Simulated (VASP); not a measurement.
Runs of VASP 6.6.1 on CrGaPd3. The structure is that of space group Pm-3m (No. 221), or close to it. The cells are those of the table. 

```tsv
task	cell	k mesh	cutoff (eV)	gap on the mesh (eV)	pressure (GPa)	relaxed volume (Å³/atom)
relaxation of cell and atoms	relaxed from a = 4.589 Å, 5 atoms	8 × 8 × 8	600	none	-0.1	(a)
relaxation of cell and atoms	relaxed from a = 4.087 Å, 5 atoms	4 × 4 × 4	600	none	0.1	19.29
single point	a = 4.591 Å, 5 atoms	8 × 8 × 8	520	none	0.0	-
single point	a = 4.589 Å, 5 atoms	4 × 4 × 4	520	none	0.0	-
```

Alike in all rows: level PBE; potentials or basis VASP PAW PBE potentials, release 64 (Cr_pv, Ga_d, Pd); no spin polarisation; smearing gaussian 0.1 eV.

Task: Fill in the values left out.

Result: (a) 19.36.

Caveats: some runs use coarse meshes; the run has no spin polarisation; the volume moved by over 15 % at a fixed basis, so the end points are rough (at least some runs).

A k mesh can miss the band edges, and the runs leave out spin-orbit coupling on Ga, Pd.

A gap of «none» marks levels without a gap at the run's occupations.

Wall-clock times with 5 atoms in the input: PBE single point (2 runs), 20 to 78 s each; PBE cell relaxation (2 runs), 88 s to 3.5 min each. They ran on one MPI rank of AMD EPYC 9R45 (Zen 5). Launch command: `mpirun -np 1 vasp_std > vasp.out`. Each time covers all that its run computed. The hosts were shared with other jobs.
